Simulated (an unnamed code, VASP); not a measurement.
## Two plane-wave programs on ZrS

File INCAR:

```
PREC = Accurate
ENCUT = 520
EDIFF = 1E-6
ISMEAR = 0
SIGMA = 0.15
LREAL = False
LASPH = True
NELM = 100
ALGO = Normal
ISIF = 2
LWAVE = False
LCHARG = True
GGA = PS
LELF = True
LVHAR = True
NBANDS = 16
```

File KPOINTS:

```
Automatic mesh
0
Gamma
  16 16 16
```

Contents of POSCAR:

```
ZrS
1.0
    0.0000000000      2.3625000000      2.6250000000
    2.6250000000      0.0000000000      2.6250000000
    2.6250000000      2.3625000000      0.0000000000
Zr S
1 1
Direct
    0.0000000000      0.0000000000      0.0000000000
    0.5000000000      0.5000000000      0.5000000000
```

Input for the unnamed code:

```yaml
crystal:
  lattice:
    - [0.0, 2.3625, 2.625]
    - [2.625, 0.0, 2.625]
    - [2.625, 2.3625, 0.0]
  atoms:
    - { symbol: Zr, position: [0.0, 0.0, 0.0] }
    - { symbol: S, position: [0.5, 0.5, 0.5] }
basis:
  ecutwfc: 420
kpoints:
  mp_grid: { grid: [16, 16, 16] }
hamiltonian:
  xc: pbesol
scf:
  occupations: { method: gaussian, width: 0.15 }
output:
  forces: true
  stress: true
  eigenvalues: true
  write_density: true
  write_potential: true
  elf: true
  volumetric_format: npy
```

Change from the starting cell: strain -0.1000 x Voigt [0, 1, 0, 0, 0, 0], atoms carried along.

Alike in both runs: task single point; functional PBEsol; k mesh 16 × 16 × 16; occupations gaussian, width 0.15 eV; no spin polarisation.

```csv
,VASP,unnamed code
version,VASP 6.6.1,unnamed code
potentials or method,"VASP PAW PBE potentials, release 64 (Zr_sv, S)","scalar-relativistic, plane waves, PAW"
plane-wave cutoff (eV),520,420
valence electrons in the cell,18,18
```

```csv
,VASP,unnamed code,unnamed code less VASP
gap on the k mesh at the Fermi level (eV),none,none,-
pressure (GPa),15.4,15.1,-0.27
"traceless stress, the component that is largest in VASP (GPa)",34.49,34.34,-0.153
```

VASP's potentials were made for PBE, not for PBEsol. A gap of «none» marks a metal or a gap that the smearing closes.

Cost of the runs:

- unnamed code: 33 s of wall time on 1 thread of an Intel Xeon at 2.5 GHz (Skylake/Cascade Lake), started by `dft run input.yaml --threads 1 --pin off --max-ram 2560MiB --backend cpu --events-out ev --progress --plain --runs-dir out`.

Each time is that of a single run on a host shared with other jobs, which can slow it. A time includes anything else that the run computed. The unnamed code was a development build.
